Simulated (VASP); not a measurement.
Write the native input for VASP 6.6.1 that does the following.

| Property | Result |
| --- | --- |
| Task | relaxation of cell and atoms |
| Functional | r2SCAN |
| Potentials or basis | VASP PAW PBE potentials, release 64 (Lu) |
| Cutoff | 600 eV |
| k mesh | 10 × 10 × 10 |
| Occupations | fermi-dirac, width 0.1 eV |
| Spin | no spin polarisation |
| Dipole correction | no |
| Further INCAR settings | ALGO = Normal; EDIFF = 1e-06; IBRION = 2; EDIFFG = -0.01; NSW = 80; ISIF = 3 |

Lu:

```xyz
1
Lattice="3.1700 0.0000 0.0000 0.0000 3.1700 0.0000 0.0000 0.0000 3.1700" Properties=species:S:1:pos:R:3 pbc="T T T"
Lu    0.0000    0.0000    0.0000
```

This isn't the form of Lu at room conditions, which is hcp.

One way to write it, as run:

POSCAR

```
Lu
1.0
    3.1700357483      0.0000000000      0.0000000000
    0.0000000000      3.1700357483      0.0000000000
    0.0000000000      0.0000000000      3.1700357483
Lu
1
Direct
    0.0000000000      0.0000000000      0.0000000000
```

INCAR.step1

```
PREC = Accurate
ENCUT = 600
ISMEAR = -1
SIGMA = 0.1
LREAL = False
LASPH = True
NELM = 60
GGA = PE
ALGO = Normal
EDIFF = 1E-4
LWAVE = True
LCHARG = False
```

INCAR.step2

```
PREC = Accurate
ENCUT = 600
EDIFF = 1E-6
ISMEAR = -1
SIGMA = 0.1
LREAL = False
LASPH = True
NELM = 60
ALGO = Normal
ISIF = 3
LWAVE = False
LCHARG = False
METAGGA = R2SCAN
LMIXTAU = True
IBRION = 2
NSW = 80
EDIFFG = -0.01
ISTART = 1
```

KPOINTS

```
regular mesh
0
Gamma
  10 10 10
```

Potentials or basis: VASP PAW PBE potentials, release 64 (Lu).

The run is started by

```bash
$ cat potpaw_PBE.64/Lu/POTCAR > POTCAR
$ cp INCAR.step1 INCAR
$ mpirun -np 1 vasp_std > vasp.out
$ cp INCAR.step2 INCAR
$ mpirun -np 1 vasp_std > vasp.out
```

It gave:

| Item | Value |
| --- | --- |
| Relaxed volume | 32.22 Å³/atom |
| Relaxed cell | a = 3.182 Å, b = 3.182 Å, c = 3.182 Å, α = 90.00°, β = 90.00°, γ = 90.00° |
| Space group after relaxing (to 0.1 Å) | Pm-3m (No. 221) |
| Energy gained by relaxing | 0.6 meV/atom |
| Ionic steps | 4 |
| Pressure after relaxing | 0.0 GPa |
| Band gap on the k mesh | zero (an odd number of electrons rules out a gap without spin polarisation) |

Caveat: the PAW data sets were made with another functional, which shifts forces and pressure a little; spin-orbit coupling is left out, which moves the levels of the heavy elements.

Run time: 16 min on 1 thread of Intel Xeon 8259CL, with other jobs on the host, peak memory 0.2 GiB.
